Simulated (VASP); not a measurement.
# Au (Fm-3m) in VASP: single point with revPBE+D3(BJ)

Aim: the single point of Au with revPBE+D3(BJ).

Everything below comes from runs of VASP 6.6.1. Logs are shortened: lines on timing, memory, paths and dates and some standing lists are left out, and cuts for length are marked.

## 1. The cell of the first run

The structure is cubic, space group Fm-3m (No. 225). The conventional cell has a = 4.079 Å, b = 4.079 Å, c = 4.079 Å, α = 90.00°, β = 90.00°, γ = 90.00°. Within 3.8 Å of Au (site symmetry m-3m) lie 12 Au at 2.88 Å.

## 2. Single point, revPBE+D3(BJ)

The input, INCAR:

```
SYSTEM = Au
ALGO     = Normal         ! electronic algorithm
EDIFF    = 1E-6           ! SCF threshold, eV
ENCUT    = 500            ! plane-wave cutoff, eV
GGA      = RE             ! functional
GGA_COMPAT= .FALSE.      
ISIF     = 2              ! what is computed and relaxed
ISMEAR   = 0              ! smearing method
IVDW     = 12             ! dispersion correction
LASPH    = .TRUE.         ! aspherical terms in the spheres
LCHARG   = .FALSE.        ! write CHGCAR
LREAL    = .FALSE.        ! projectors in reciprocal space
LWAVE    = .FALSE.        ! write WAVECAR
NBANDS   = 12             ! bands
NELM     = 120            ! most SCF steps
PREC     = Accurate       ! precision mode
SIGMA    = 0.1            ! smearing width, eV
```

The input, KPOINTS:

```
k-points
0
G
  18 18 18
  0 0 0
```

The input, POSCAR:

```
Au
1.0
    0.0000000000      2.0396030816      2.0396030816
    2.0396030816      0.0000000000      2.0396030816
    2.0396030816      2.0396030816      0.0000000000
Au
1
Direct
    0.0000000000      0.0000000000      0.0000000000
```

Potentials or basis: VASP PAW PBE potentials, release 64 (Au).

Started as:

```sh
> cat potpaw_PBE.64/Au/POTCAR > POTCAR
> mpirun -np 1 vasp_std > vasp.out
```

OUTCAR:

```text
SYSTEM = Au
   EDIFF = 1E-6
   ENCUT = 500
   GGA = RE
   ISIF = 2
   ISMEAR = 0
   IVDW = 12
   LASPH = .TRUE.
   LREAL = .FALSE.
   NELM = 120
   PREC = Accurate
 IVDW          = 12

 ion  position               nearest neighbor table
   1  0.000  0.000  0.000-

  LATTYP: Found a face centered cubic cell.
 ALAT       =     4.0792061632

  Lattice vectors:

 A1 = (   0.0000000000,   2.0396030816,   2.0396030816)
 A2 = (   2.0396030816,   0.0000000000,   2.0396030816)
 A3 = (   2.0396030816,   2.0396030816,   0.0000000000)

Analysis of symmetry for initial positions (statically):
=====================================================================
 Subroutine PRICEL returns:
 Original cell was already a primitive cell.

 Routine SETGRP: Setting up the symmetry group for a
 face centered cubic supercell.

 Subroutine GETGRP returns: Found 48 space group operations
 (whereof 48 operations were pure point group operations)
 out of a pool of 48 trial point group operations.

The static configuration has the point symmetry O_h .

Analysis of symmetry for dynamics (positions and initial velocities):
=====================================================================
 Subroutine PRICEL returns:
 Original cell was already a primitive cell.

 Routine SETGRP: Setting up the symmetry group for a
 face centered cubic supercell.

 Subroutine GETGRP returns: Found 48 space group operations
 (whereof 48 operations were pure point group operations)
 out of a pool of 48 trial point group operations.

The dynamic configuration has the point symmetry O_h .

 Subroutine INISYM returns: Found 48 space group operations
 (whereof 48 operations are pure point group operations),
 and found     1 'primitive' translations

----------------------------------------------------------------------------------------

                                     Primitive cell

  volume of cell :      16.9694

  direct lattice vectors                    reciprocal lattice vectors
     0.000000000  2.039603082  2.039603082    -0.245145737  0.245145737  0.245145737
     2.039603082  0.000000000  2.039603082     0.245145737 -0.245145737  0.245145737
     2.039603082  2.039603082  0.000000000     0.245145737  0.245145737 -0.245145737

  length of vectors
     2.884434340  2.884434340  2.884434340     0.424604871  0.424604871  0.424604871

  position of ions in fractional coordinates (direct lattice)
     0.000000000  0.000000000  0.000000000

  ion indices of the primitive-cell ions
   primitive index   ion index
                 1           1

----------------------------------------------------------------------------------------

 KPOINTS: k-points

Automatic generation of k-mesh.
 Grid dimensions read from file:
 generate k-points for:   18   18   18

 Generating k-lattice:

  Cartesian coordinates                     Fractional coordinates (reciprocal lattice)
    -0.013619208  0.013619208  0.013619208     0.055555556  0.000000000  0.000000000
     0.013619208 -0.013619208  0.013619208     0.000000000  0.055555556  0.000000000
     0.013619208  0.013619208 -0.013619208     0.000000000  0.000000000  0.055555556

  Length of vectors
     0.023589160  0.023589160  0.023589160

  Shift w.r.t. Gamma in fractional coordinates (k-lattice)
     0.000000000  0.000000000  0.000000000

 Subroutine IBZKPT returns following result:
 ===========================================

 Found    195 irreducible k-points:

 Following reciprocal coordinates:
            Coordinates               Weight
  0.000000  0.000000  0.000000      1.000000
  0.055556  0.000000  0.000000      8.000000
  0.111111  0.000000  0.000000      8.000000
  0.166667  0.000000  0.000000      8.000000
  0.222222  0.000000  0.000000      8.000000
  0.277778  0.000000  0.000000      8.000000
[... 16 lines left out ...]
 -0.277778  0.055556  0.000000     24.000000
 -0.222222  0.055556  0.000000     24.000000
 [... further k-points ...]
   k-points           NKPTS =    195   k-points in BZ     NKDIM =    195   number of bands    NBANDS=     12
   number of dos      NEDOS =    301   number of ions     NIONS =      1
   total plane-waves  NPLWV =  13824
   dimension x,y,z NGX =    24 NGY =   24 NGZ =   24
   dimension x,y,z NGXF=    48 NGYF=   48 NGZF=   48
   ions per type =               1
   NGX,Y,Z   is equivalent  to a cutoff of  13.83, 13.83, 13.83 a.u.
   NGXF,Y,Z  is equivalent  to a cutoff of  27.67, 27.67, 27.67 a.u.
 SYSTEM =  Au
   PREC   = accura    normal or accurate (medium, high low for compatibility)
   ISTART =      0    job   : 0-new  1-cont  2-samecut
   ICHARG =      2    charge: 1-file 2-atom 10-const
   ISPIN  =      1    spin polarized calculation?
   LNONCOLLINEAR =      F non collinear calculations
   LSORBIT =      F    spin-orbit coupling
   LASPH  =      T    aspherical Exc in radial PAW
   ENCUT  =  500.0 eV  36.75 Ry    6.06 a.u.   5.26  5.26  5.26*2*pi/ulx,y,z
   NELM   =    120;   NELMIN=  2; NELMDL= -5     # of ELM steps
   EDIFF  = 0.1E-05   stopping-criterion for ELM
   LREAL  =      F    real-space projection
   EDIFFG = 0.1E-04   stopping-criterion for IOM
   NSW    =      0    number of steps for IOM
   IBRION =     -1    ionic relax: 0-MD 1-quasi-New 2-CG
   NFREE  =      0    steps in history (QN), initial steepest desc. (CG)
   ISIF   =      2    stress and relaxation
   ISYM   =      2    0-nonsym 1-usesym 2-fastsym
   POTIM  = 0.5000    time-step for ionic-motion
   TEBEG  =    0.0;   TEEND  =   0.0 temperature during run
   PSTRESS=    0.0 pullay stress
   NELECT =      11.0000    total number of electrons
   NUPDOWN=      -1.0000    fix difference up-down
   EMIN   =  10.00;   EMAX   =-10.00  energy-range for DOS
   EFERMI =   0.00;   METHOD = LEGACY
   ISMEAR =     0;   SIGMA  =   0.10  broadening in eV -4-tet -1-fermi 0-gaus
   EFERMI_NEDOS =   21; number of points for ismear=-14 and -15
   IALGO  =     38    algorithm
   IMIX   =      4    mixing-type and parameters
     AMIX     =   0.40;   BMIX     =  1.00
     AMIX_MAG =   1.60;   BMIX_MAG =  1.00
  volume/ion in A,a.u.               =      16.97       114.52
  Fermi-wavevector in a.u.,A,eV,Ry     =   1.416827  2.677414 27.312307  2.007398
  Thomas-Fermi vector in A             =   2.538121
   LORBIT       =      0    0 simple, 1 ext, 2 COOP (PROOUT), +10 PAW based schemes
   GGA     = RE    functional components
   LHFCALC =     F    Hartree Fock is set to
   AEXX    =    0.0000 exact exchange contribution
   IVDW    =    12    specifies the selected vdW correction
   LEPSILON=     F    determine dielectric tensor
   LRPA    =     F    only Hartree local field effects (RPA)
 non-spin polarized calculation
 Gauss-broadening in eV      SIGMA  =   0.10
  energy-cutoff  :      500.00
  volume of cell :       16.97
 maximum number of plane-waves:       444
 NGX is ok and might be reduce to    24

 number of electron      11.0000000 magnetization

 Free energy of the ion-electron system (eV)
  ---------------------------------------------------
  ext. energy  EPLUGINS =         0.00000000
  ---------------------------------------------------
  free energy    TOTEN  =        -2.69065056 eV

  energy without entropy =       -2.68930351  energy(sigma->0) =       -2.68997703

 E-fermi :   9.6071     XC(G=0): -12.6818

 val. band max:        9.5314595492   @ k =   0.5000   0.3333   0.1667
 cond. band min:       9.6082391792   @ k =   0.5000   0.2778   0.1111
 fundamental gap:      0.0767796300
 Fermi energy:         9.6071461398

 k-point     1 :       0.0000    0.0000    0.0000
  band No.  band energies     occupation
      1      -0.2553      2.00000
      2       4.9027      2.00000
      3       4.9027      2.00000
      4       4.9027      2.00000
      5       6.4231      2.00000
      6       6.4231      2.00000
      7      24.1250      0.00000
      8      28.1702      0.00000
      9      28.1702      0.00000
     10      28.1702      0.00000
     11      33.0698      0.00000
     12      37.7700      0.00000

 k-point     2 :       0.0556    0.0000    0.0000
  band No.  band energies     occupation
      1      -0.1469      2.00000
      2       4.8667      2.00000
      3       4.9403      2.00000
      4       4.9403      2.00000
      5       6.4057      2.00000
      6       6.4057      2.00000
      7      24.2551      0.00000
      8      27.4569      0.00000
      9      28.3011      0.00000
     10      28.3011      0.00000
     11      33.6909      0.00000
     12      36.4194      0.00000

 k-point     3 :       0.1111    0.0000    0.0000
  band No.  band energies     occupation
      1       0.1695      2.00000
      2       4.7758      2.00000
      3       5.0385      2.00000
      4       5.0385      2.00000
      5       6.3704      2.00000
      6       6.3704      2.00000
      7      24.5540      0.00000
      8      25.9808      0.00000
      9      28.6717      0.00000
     10      28.6717      0.00000
     11      33.4852      0.00000
     12      35.7814      0.00000
[... 286 lines left out ...]
 k-point    23 :      -0.2778    0.0556    0.0000
  band No.  band energies     occupation
      1       2.0331      2.00000
      2       4.9505      2.00000
      3       5.1639      2.00000
      4       5.1708      2.00000
      5       6.6130      2.00000
      6       7.1488      2.00000
      7      19.0629      0.00000
      8      24.8400      0.00000
      9      27.6303      0.00000
     10      30.2626      0.00000
     11      31.2379      0.00000
     12      32.7395      0.00000

 k-point    24 :      -0.2222    0.0556    0.0000
  band No.  band energies     occupation
      1       1.5442      2.00000
      2       4.6382      2.00000
      3       5.2085      2.00000
      4       5.2458      2.00000
      5       6.3284      2.00000
      6       6.8136      2.00000
      7      21.2522      0.00000
      8      25.2307      0.00000
      9      28.2325      0.00000
     10      30.4649      0.00000
     11      31.1136      0.00000
     12      32.5245      0.00000

 [... further k-points ...]

------------------------ aborting loop because EDIFF is reached ----------------------------------------

 Edisp (eV)   -1.26720

 E8    (eV) :    -0.8991

  FORCE on cell =-STRESS in cart. coord.  units (eV):
  Direction    XX          YY          ZZ          XY          YZ          ZX
  --------------------------------------------------------------------------------------
  -------------------------------------------------------------------------------------
  Total      -0.03150    -0.03150    -0.03150     0.00000     0.00000    -0.00000
  in kB      -2.97418    -2.97418    -2.97418     0.00000     0.00000    -0.00000
  external pressure =       -2.97 kB  Pullay stress =        0.00 kB

 VOLUME and BASIS-vectors are now :
 -----------------------------------------------------------------------------
  energy-cutoff  :      500.00
  volume of cell :       16.97
      direct lattice vectors                 reciprocal lattice vectors
     0.000000000  2.039603082  2.039603082    -0.245145737  0.245145737  0.245145737
     2.039603082  0.000000000  2.039603082     0.245145737 -0.245145737  0.245145737
     2.039603082  2.039603082  0.000000000     0.245145737  0.245145737 -0.245145737

 POSITION                                       TOTAL-FORCE (eV/Angst)
 -----------------------------------------------------------------------------------
      0.00000      0.00000      0.00000         0.000000      0.000000      0.000000
 -----------------------------------------------------------------------------------
    total drift:                                0.000000      0.000000      0.000000

  FREE ENERGIE OF THE ION-ELECTRON SYSTEM (eV)
  ---------------------------------------------------
  free  energy   TOTEN  =        -3.9578511401 eV

  energy  without entropy=       -3.9565040912  energy(sigma->0) =       -3.95717762
```

It took 25 s on 1 thread of Intel Xeon 8481C, shared host; peak memory 0.18 GiB.

What came out:

- Free energy: -3.9579 eV
- Pressure: -0.3 GPa
- Band gap on the k mesh: zero (an odd number of electrons rules out a gap without spin polarisation)
- Dispersion energy per atom: -1.267 eV

Caveat: the dispersion term is far too large for a dense solid, which distorts pressure and volume; the PAW data sets were made with another functional, which shifts forces and pressure a little; spin-orbit coupling is left out, which moves the levels of the heavy elements.

The gap in the log of VASP goes by the Fermi energy; the results here count the filled bands.